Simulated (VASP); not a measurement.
# Hf (Fm-3m) in VASP: a series of runs

The runs below take Hf through single point, with r2SCAN.

Program: VASP 6.6.1. These are calculated values, not measurements. Logs are shortened: lines on timing, memory, paths and dates and some standing lists are left out, and cuts for length are marked.

## 1. The cell of the first run

Symmetry: Fm-3m, No. 225, cubic system. The conventional cell has a = 4.502 Å, b = 4.502 Å, c = 4.502 Å, α = 90.00°, β = 90.00°, γ = 90.00°. Within 4.2 Å of Hf (site symmetry m-3m) lie 12 Hf at 3.18 Å.

This isn't the form of Hf at room conditions, which is hcp.

## 2. Single point, r2SCAN

POSCAR

```
Hf
1.0
    0.0000000000      2.2507990533      2.2507990533
    2.2507990533      0.0000000000      2.2507990533
    2.2507990533      2.2507990533      0.0000000000
Hf
1
Direct
    0.0000000000      0.0000000000      0.0000000000
```

INCAR.step1

```
PREC     = Accurate       # precision mode
ENCUT    = 550            # plane-wave cutoff, eV
ISMEAR   = -1             # smearing method
SIGMA    = 0.1            # smearing width, eV
LREAL    = F              # projectors in reciprocal space
LASPH    = T              # aspherical terms in the spheres
NELM     = 120            # most SCF steps
NBANDS   = 11             # bands
GGA      = PE             # functional
ALGO     = Normal         # electronic algorithm
EDIFF    = 1E-5           # SCF threshold, eV
LWAVE    = T              # write WAVECAR
LCHARG   = F              # write CHGCAR
GGA_COMPAT= F
```

INCAR.step2

```
PREC     = Accurate       # precision mode
ENCUT    = 550            # plane-wave cutoff, eV
EDIFF    = 1E-6           # SCF threshold, eV
ISMEAR   = -1             # smearing method
SIGMA    = 0.1            # smearing width, eV
LREAL    = F              # projectors in reciprocal space
LASPH    = T              # aspherical terms in the spheres
NELM     = 120            # most SCF steps
ALGO     = Normal         # electronic algorithm
ISIF     = 2              # what is computed and relaxed
LWAVE    = F              # write WAVECAR
LCHARG   = F              # write CHGCAR
METAGGA  = R2SCAN         # meta-GGA
LMIXTAU  = T            
NBANDS   = 11             # bands
ISTART   = 1            
GGA_COMPAT= F
```

KPOINTS

```
Automatic mesh
0
Gamma
  16 16 16
```

Potentials or basis: VASP PAW PBE potentials, release 64 (Hf_pv).

On the command line:

```bash
cat potpaw_PBE.64/Hf_pv/POTCAR > POTCAR
cp INCAR.step1 INCAR
mpirun -np 1 vasp_std > vasp.out
cp INCAR.step2 INCAR
mpirun -np 1 vasp_std > vasp.out
```

OUTCAR:

```text
PREC = Accurate
   ENCUT = 550
   EDIFF = 1E-6
   ISMEAR = -1
   LREAL = F
   LASPH = T
   NELM = 120
   ISIF = 2
   METAGGA = R2SCAN
   ISTART = 1

 ion  position               nearest neighbor table
   1  0.000  0.000  0.000-

  LATTYP: Found a face centered cubic cell.
 ALAT       =     4.5015981066

  Lattice vectors:

 A1 = (   0.0000000000,   2.2507990533,   2.2507990533)
 A2 = (   2.2507990533,   0.0000000000,   2.2507990533)
 A3 = (   2.2507990533,   2.2507990533,   0.0000000000)

Analysis of symmetry for initial positions (statically):
=====================================================================
 Subroutine PRICEL returns:
 Original cell was already a primitive cell.

 Routine SETGRP: Setting up the symmetry group for a
 face centered cubic supercell.

 Subroutine GETGRP returns: Found 48 space group operations
 (whereof 48 operations were pure point group operations)
 out of a pool of 48 trial point group operations.

The static configuration has the point symmetry O_h .

Analysis of symmetry for dynamics (positions and initial velocities):
=====================================================================
 Subroutine PRICEL returns:
 Original cell was already a primitive cell.

 Routine SETGRP: Setting up the symmetry group for a
 face centered cubic supercell.

 Subroutine GETGRP returns: Found 48 space group operations
 (whereof 48 operations were pure point group operations)
 out of a pool of 48 trial point group operations.

The dynamic configuration has the point symmetry O_h .

 Subroutine INISYM returns: Found 48 space group operations
 (whereof 48 operations are pure point group operations),
 and found     1 'primitive' translations

----------------------------------------------------------------------------------------

                                     Primitive cell

  volume of cell :      22.8055

  direct lattice vectors                    reciprocal lattice vectors
     0.000000000  2.250799053  2.250799053    -0.222143331  0.222143331  0.222143331
     2.250799053  0.000000000  2.250799053     0.222143331 -0.222143331  0.222143331
     2.250799053  2.250799053  0.000000000     0.222143331  0.222143331 -0.222143331

  length of vectors
     3.183110547  3.183110547  3.183110547     0.384763537  0.384763537  0.384763537

  position of ions in fractional coordinates (direct lattice)
     0.000000000  0.000000000  0.000000000

  ion indices of the primitive-cell ions
   primitive index   ion index
                 1           1

----------------------------------------------------------------------------------------

 KPOINTS: Automatic mesh

Automatic generation of k-mesh.
 Grid dimensions read from file:
 generate k-points for:   16   16   16

 Generating k-lattice:

  Cartesian coordinates                     Fractional coordinates (reciprocal lattice)
    -0.013883958  0.013883958  0.013883958     0.062500000  0.000000000  0.000000000
     0.013883958 -0.013883958  0.013883958     0.000000000  0.062500000  0.000000000
     0.013883958  0.013883958 -0.013883958     0.000000000  0.000000000  0.062500000

  Length of vectors
     0.024047721  0.024047721  0.024047721

  Shift w.r.t. Gamma in fractional coordinates (k-lattice)
     0.000000000  0.000000000  0.000000000

 Subroutine IBZKPT returns following result:
 ===========================================

 Found    145 irreducible k-points:

 Following reciprocal coordinates:
            Coordinates               Weight
  0.000000  0.000000  0.000000      1.000000
  0.062500  0.000000  0.000000      8.000000
  0.125000  0.000000  0.000000      8.000000
  0.187500  0.000000  0.000000      8.000000
  0.250000  0.000000  0.000000      8.000000
  0.312500  0.000000  0.000000      8.000000
[... 16 lines left out ...]
 -0.125000  0.062500  0.000000     24.000000
 -0.062500  0.062500  0.000000     12.000000
 [... further k-points ...]
   k-points           NKPTS =    145   k-points in BZ     NKDIM =    145   number of bands    NBANDS=     11
   number of dos      NEDOS =    301   number of ions     NIONS =      1
   total plane-waves  NPLWV =  13824
   dimension x,y,z NGX =    24 NGY =   24 NGZ =   24
   dimension x,y,z NGXF=    48 NGYF=   48 NGZF=   48
   ions per type =               1
   NGX,Y,Z   is equivalent  to a cutoff of  12.53, 12.53, 12.53 a.u.
   NGXF,Y,Z  is equivalent  to a cutoff of  25.07, 25.07, 25.07 a.u.
 SYSTEM =  unknown system
   PREC   = accura    normal or accurate (medium, high low for compatibility)
   ISTART =      1    job   : 0-new  1-cont  2-samecut
   ICHARG =      0    charge: 1-file 2-atom 10-const
   ISPIN  =      1    spin polarized calculation?
   LNONCOLLINEAR =      F non collinear calculations
   LSORBIT =      F    spin-orbit coupling
   LASPH  =      T    aspherical Exc in radial PAW
   ENCUT  =  550.0 eV  40.42 Ry    6.36 a.u.   6.09  6.09  6.09*2*pi/ulx,y,z
   NELM   =    120;   NELMIN=  2; NELMDL=  0     # of ELM steps
   EDIFF  = 0.1E-05   stopping-criterion for ELM
   LREAL  =      F    real-space projection
   EDIFFG = 0.1E-04   stopping-criterion for IOM
   NSW    =      0    number of steps for IOM
   IBRION =     -1    ionic relax: 0-MD 1-quasi-New 2-CG
   NFREE  =      0    steps in history (QN), initial steepest desc. (CG)
   ISIF   =      2    stress and relaxation
   ISYM   =      2    0-nonsym 1-usesym 2-fastsym
   POTIM  = 0.5000    time-step for ionic-motion
   TEBEG  =    0.0;   TEEND  =   0.0 temperature during run
   PSTRESS=    0.0 pullay stress
   NELECT =      10.0000    total number of electrons
   NUPDOWN=      -1.0000    fix difference up-down
   EMIN   =  10.00;   EMAX   =-10.00  energy-range for DOS
   EFERMI =   0.00;   METHOD = LEGACY
   ISMEAR =    -1;   SIGMA  =   0.10  broadening in eV -4-tet -1-fermi 0-gaus
   EFERMI_NEDOS =   21; number of points for ismear=-14 and -15
   IALGO  =     38    algorithm
   IMIX   =      4    mixing-type and parameters
     AMIX     =   0.40;   BMIX     =  1.00
     AMIX_MAG =   1.60;   BMIX_MAG =  1.00
  volume/ion in A,a.u.               =      22.81       153.90
  Fermi-wavevector in a.u.,A,eV,Ry     =   1.243736  2.350320 21.046560  1.546879
  Thomas-Fermi vector in A             =   2.378033
   LORBIT       =      0    0 simple, 1 ext, 2 COOP (PROOUT), +10 PAW based schemes
   METAGGA = R2SCAN    functional components
   LHFCALC =     F    Hartree Fock is set to
   AEXX    =    0.0000 exact exchange contribution
   IVDW    =     0    specifies the selected vdW correction
   LEPSILON=     F    determine dielectric tensor
   LRPA    =     F    only Hartree local field effects (RPA)
 non-spin polarized calculation
  energy-cutoff  :      550.00
  volume of cell :       22.81
 maximum number of plane-waves:       692
   NGX = 13   NGY = 13   NGZ = 13

 number of electron       9.9999999 magnetization

 Free energy of the ion-electron system (eV)
  ---------------------------------------------------
  ext. energy  EPLUGINS =         0.00000000
  ---------------------------------------------------
  free energy    TOTEN  =       -45.08455384 eV

  energy without entropy =      -45.03918534  energy(sigma->0) =      -45.06186959

 E-fermi :   4.4814     XC(G=0): -12.0766

 val. band max:        4.4697306928   @ k =  -0.4375   0.3125   0.1250
 cond. band min:       4.4873863512   @ k =  -0.2500   0.0625   0.0000
 fundamental gap:      0.0176556583
 Fermi energy:         4.4813824115

 k-point     1 :       0.0000    0.0000    0.0000
  band No.  band energies     occupation
      1     -26.7139      2.00000
      2     -26.7139      2.00000
      3     -26.7139      2.00000
      4      -3.0143      2.00000
      5       6.0694      0.00000
      6       6.0694      0.00000
      7       6.0694      0.00000
      8       8.9952      0.00000
      9       8.9952      0.00000
     10      16.2542      0.00000
     11      16.3927      0.00000

 k-point     2 :       0.0625    0.0000    0.0000
  band No.  band energies     occupation
      1     -26.7458      2.00000
      2     -26.7179      2.00000
      3     -26.7179      2.00000
      4      -2.8755      2.00000
      5       5.9174      0.00000
      6       6.1361      0.00000
      7       6.1361      0.00000
      8       8.9202      0.00000
      9       8.9202      0.00000
     10      16.3926      0.00000
     11      16.5721      0.00000

 k-point     3 :       0.1250    0.0000    0.0000
  band No.  band energies     occupation
      1     -26.8357      2.00000
      2     -26.7293      2.00000
      3     -26.7293      2.00000
      4      -2.4729      2.00000
      5       5.5316      0.00005
      6       6.3032      0.00000
      7       6.3032      0.00000
      8       8.7610      0.00000
      9       8.7610      0.00000
     10      16.3926      0.00000
     11      17.3643      0.00000

 k-point     4 :       0.1875    0.0000    0.0000
  band No.  band energies     occupation
      1     -26.9678      2.00000
      2     -26.7463      2.00000
      3     -26.7463      2.00000
      4      -1.8495      2.00000
      5       5.0609      0.00607
      6       6.4572      0.00000
      7       6.4572      0.00000
      8       8.7012      0.00000
      9       8.7012      0.00000
     10      16.3923      0.00000
     11      17.2789      0.00000
[... 239 lines left out ...]
 k-point    22 :      -0.1875    0.0625    0.0000
  band No.  band energies     occupation
      1     -27.0239      2.00000
      2     -26.7821      2.00000
      3     -26.7445      2.00000
      4      -1.4927      2.00000
      5       4.8347      0.05676
      6       6.4089      0.00000
      7       6.6044      0.00000
      8       8.2581      0.00000
      9       9.1949      0.00000
     10      16.3921      0.00000
     11      17.2134      0.00000

 k-point    23 :      -0.1250    0.0625    0.0000
  band No.  band energies     occupation
      1     -26.8888      2.00000
      2     -26.7585      2.00000
      3     -26.7286      2.00000
      4      -2.1703      2.00000
      5       5.2740      0.00072
      6       6.3837      0.00000
      7       6.4472      0.00000
      8       8.3495      0.00000
      9       9.0058      0.00000
     10      16.3925      0.00000
     11      17.8673      0.00000

 k-point    24 :      -0.0625    0.0625    0.0000
  band No.  band energies     occupation
      1     -26.7905      2.00000
      2     -26.7359      2.00000
      3     -26.7192      2.00000
      4      -2.6485      2.00000
      5       5.6808      0.00001
      6       6.2395      0.00000
      7       6.2487      0.00000
      8       8.6463      0.00000
      9       8.9803      0.00000
     10      16.3925      0.00000
     11      17.0676      0.00000

 [... further k-points ...]

------------------------ aborting loop because EDIFF is reached ----------------------------------------

  FORCE on cell =-STRESS in cart. coord.  units (eV):
  Direction    XX          YY          ZZ          XY          YZ          ZX
  --------------------------------------------------------------------------------------
  -------------------------------------------------------------------------------------
  Total       -0.2898677     -0.2898677     -0.2898677     -0.0000000     -0.0000000      0.0000000
  in kB      -20.3643383    -20.3643383    -20.3643383     -0.0000000     -0.0000000      0.0000000
  external PRESSURE =     -20.3643383 kB  Pullay stress =       0.0000000 kB

 VOLUME and BASIS-vectors are now :
 -----------------------------------------------------------------------------
  energy-cutoff  :      550.00
  volume of cell :       22.81
      direct lattice vectors                 reciprocal lattice vectors
     0.000000000  2.250799053  2.250799053    -0.222143331  0.222143331  0.222143331
     2.250799053  0.000000000  2.250799053     0.222143331 -0.222143331  0.222143331
     2.250799053  2.250799053  0.000000000     0.222143331  0.222143331 -0.222143331

 POSITION                                       TOTAL-FORCE (eV/Angst)
 -----------------------------------------------------------------------------------
      0.00000      0.00000      0.00000         0.000000      0.000000      0.000000
 -----------------------------------------------------------------------------------
    total drift:                               -0.000000      0.000000     -0.000000

  FREE ENERGIE OF THE ION-ELECTRON SYSTEM (eV)
  ---------------------------------------------------
  free  energy   TOTEN  =       -45.0845538405 eV

  energy  without entropy=      -45.0391853365  energy(sigma->0) =      -45.06186959
```

It took 79 s on 1 thread of Intel Xeon (Emerald Rapids), shared host; peak memory 0.17 GiB.

What came out:

```yaml
Free_energy: -45.0846 eV
Pressure: -2.0 GPa
Band_gap_on_the_k_mesh: zero (bands 5 and 6 overlap by 2.02 eV)
```

Levels at points of the mesh, in eV from the Fermi level:
```tsv
k point	band 1	band 2	band 3	band 4	band 5	band 6	band 7	band 8	band 9	band 10
(0.00, 0.00, 0.00)	-31.20	-31.20	-31.20	-7.50	1.59	1.59	1.59	4.51	4.51	11.77
(0.50, 0.00, 0.00)	-31.98	-31.30	-31.30	-3.68	0.30	1.40	1.40	6.54	6.54	9.75
(0.50, 0.50, 0.00)	-31.93	-31.48	-31.48	-3.25	-2.10	2.33	6.62	7.11	7.11	10.19
```

Caveat: the PAW data sets were made with another functional, which shifts forces and pressure a little; spin-orbit coupling is left out, which moves the levels of the heavy elements.

## 3. Single point, r2SCAN

This run uses another cell than the first one, of 22.13 Å³/atom.

POSCAR

```
Hf
1.0
    0.0000000000      2.2284015570      2.2284015570
    2.2284015570      0.0000000000      2.2284015570
    2.2284015570      2.2284015570      0.0000000000
Hf
1
Direct
    0.0000000000      0.0000000000      0.0000000000
```

INCAR.step1

```
PREC = Accurate ; ENCUT = 550
ISMEAR = -1 ; SIGMA = 0.1
LREAL = F ; LASPH = T
NELM = 120 ; NBANDS = 11
GGA = PE ; ALGO = Normal
EDIFF = 1E-5 ; LWAVE = T
LCHARG = F ; GGA_COMPAT = F
```

INCAR.step2

```
PREC = Accurate ; ENCUT = 550
EDIFF = 1E-6 ; ISMEAR = -1
SIGMA = 0.1 ; LREAL = F
LASPH = T ; NELM = 120
ALGO = Normal ; ISIF = 2
LWAVE = F ; LCHARG = F
METAGGA = R2SCAN ; LMIXTAU = T
NBANDS = 11 ; ISTART = 1
GGA_COMPAT = F
```

KPOINTS is that of step 2.

Potentials or basis: VASP PAW PBE potentials, release 64 (Hf_pv).

On the command line:

```bash
cat potpaw_PBE.64/Hf_pv/POTCAR > POTCAR
cp INCAR.step1 INCAR
mpirun -np 1 vasp_std > vasp.out
cp INCAR.step2 INCAR
mpirun -np 1 vasp_std > vasp.out
```

Wall time 77 s (1 thread of Intel Xeon (Emerald Rapids), shared host); peak memory 0.17 GiB.

The run converged. Its results:

```yaml
Free_energy: -45.0866 eV
Pressure: 1.1 GPa
Band_gap_on_the_k_mesh: zero (bands 5 and 6 overlap by 2.04 eV)
```

Levels at points of the mesh, in eV from the Fermi level:
| k point | band 2 | band 3 | band 4 | band 5 | band 6 | band 7 | band 8 | band 9 |
| --- | --- | --- | --- | --- | --- | --- | --- | --- |
| (0.00, 0.00, 0.00) | -31.08 | -31.08 | -7.60 | 1.60 | 1.60 | 1.60 | 4.64 | 4.64 |
| (0.50, 0.00, 0.00) | -31.19 | -31.19 | -3.77 | 0.40 | 1.40 | 1.40 | 6.76 | 6.76 |
| (0.50, 0.50, 0.00) | -31.39 | -31.39 | -3.38 | -2.21 | 2.49 | 6.83 | 7.35 | 7.35 |

Caveat: the PAW data sets were made with another functional, which shifts forces and pressure a little; spin-orbit coupling is left out, which moves the levels of the heavy elements.
